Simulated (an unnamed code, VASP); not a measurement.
One calculation of SnSe, two programs

The input INCAR:

```
SYSTEM = SnSe
PREC = Accurate ; ENCUT = 520
EDIFF = 1E-6 ; ISMEAR = 0
SIGMA = 0.05 ; LREAL = .FALSE.
LASPH = .TRUE. ; NELM = 80
ALGO = Normal ; ISIF = 2
LWAVE = .FALSE. ; LCHARG = .TRUE.
LELF = .TRUE. ; LVHAR = .TRUE.
NBANDS = 28
```

KPOINTS

```
Automatic mesh
0
G
  6 6 4
  0 0 0
```

POSCAR

```
SnSe
1.0
    4.2853274191      0.0000000000      0.0000000000
    0.0000000000      4.2853274191      0.0000000000
    0.0000000000      0.0000000000     10.9906921300
Sn Se
2 2
Direct
    0.5000000000      0.0000000000      0.3678295380
    0.0000000000      0.5000000000      0.6321704620
    0.5000000000      0.0000000000      0.6114901860
    0.0000000000      0.5000000000      0.3885098140
```

Input for the unnamed code:

```yaml
crystal:
  lattice:
    - [4.2853274191, 0.0, 0.0]
    - [0.0, 4.2853274191, 0.0]
    - [0.0, 0.0, 10.99069213]
  atoms:
    - { symbol: Sn, position: [0.5, 0.0, 0.367829538] }
    - { symbol: Sn, position: [0.0, 0.5, 0.632170462] }
    - { symbol: Se, position: [0.5, 0.0, 0.611490186] }
    - { symbol: Se, position: [0.0, 0.5, 0.388509814] }
basis:
  ecutwfc: 420
kpoints:
  mp_grid: { grid: [6, 6, 4] }
hamiltonian:
  xc: lda
scf:
  occupations: { method: gaussian, width: 0.05 }
output:
  forces: true
  stress: true
  eigenvalues: true
```

Change from the starting cell: mode 8 (56.1 1/cm) frozen in, largest displacement -0.050 Å.

Alike in both runs: task single point; functional LDA; k mesh 6 × 6 × 4; occupations gaussian, width 0.05 eV; no spin polarisation.

|  | VASP | unnamed code |
| --- | --- | --- |
| version | VASP 6.6.1 | unnamed code |
| potentials or method | VASP PAW LDA potentials, release 64 (Sn_d, Se) | scalar-relativistic, plane waves, PAW |
| plane-wave cutoff (eV) | 520 | 420 |
| valence electrons in the cell | 40 | 60 |

|  | VASP | unnamed code | unnamed code less VASP |
| --- | --- | --- | --- |
| gap on the k mesh at the Fermi level (eV) | 1.42 | 1.43 | +0.014 |
| least direct gap on the mesh (eV) | 1.42 | 1.44 | +0.012 |
| rms of the force components (eV/Å) | 0.115 | 0.125 | +0.0100 |

LDA's correlation is that of Perdew and Zunger in VASP and of Perdew and Wang (1992) in the unnamed code. Atom by atom the forces differ by 0.013 eV/Å (rms over components). VASP's potentials hold 40 valence electrons a cell and the unnamed code's 60, so a difference there can come from the potentials and not from the codes.

Run times:

|  | unnamed code | VASP |
| --- | --- | --- |
| wall time | 6.9 s | not given |
| run on | 2 threads | 1 core |
| processor | Arm Neoverse V1 | Intel Xeon Platinum 8375C (Ice Lake) |
| launch command | `dft run input.yaml --threads 2 --pin off --max-ram 5120MiB --backend cpu --events-out ev --progress --plain --runs-dir out` | `mpirun -np 1 vasp_std > vasp.out` |

Each run was timed once on a shared host, so it is rough. A time includes anything else that the run computed. The unnamed code was a development build. These times show the scale of the cost.
